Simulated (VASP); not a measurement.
Runs of VASP 6.6.1 on InAs. The structure is that of space group F-43m (No. 216), or close to it. The cells are those of the table. 

```tsv
task	level	cell	k mesh	cutoff (eV)	grid for exact exchange (PRECFOCK)	share of exact exchange	screening parameter	gap on the mesh (eV)	pressure (GPa)
relaxation of volume and atoms at fixed shape	PBEsol	relaxed from a = 12.175 Å, 64 atoms	1 × 1 × 1, shifted	600	-	-	-	(b)	-0.1
single point	r2SCAN	a = 12.191 Å, 64 atoms	1 × 1 × 1	520	-	-	-	-	0.9
single point	PBEsol	a = 12.191 Å, 64 atoms	1 × 1 × 1, shifted	520	-	-	-	1.65	(a)
single point	HSE06	a = 12.191 Å, 64 atoms	1 × 1 × 1	520	Fast	0.25	0.2079 1/Å	-	0.4
```

Alike in all rows: potentials or basis VASP PAW PBE potentials, release 64 (In_d, As); no spin polarisation; smearing fermi-dirac 0.05 eV.

Estimate the missing entries.

(a) 0.2; (b) 1.64.

Caveats: some runs use coarse meshes; the PAW data sets were made with another functional, which shifts forces and pressure a little; spin-orbit coupling is left out, which moves the levels of the heavy elements; a shifted mesh leaves out Γ, where band edges can lie (at least some runs).

A k mesh can miss the band edges, and the runs leave out spin-orbit coupling on As, In.

Timing: 4 timed runs behind this (inputs of 64 atoms) needed 2.2 to 93 min of wall time each, on one MPI rank of AMD EPYC 7R13 (Zen 3) or virtual AMD Turin, plus one NVIDIA H100 GPU for 3 of the runs. The hosts and some GPUs were shared, so the times are rough.
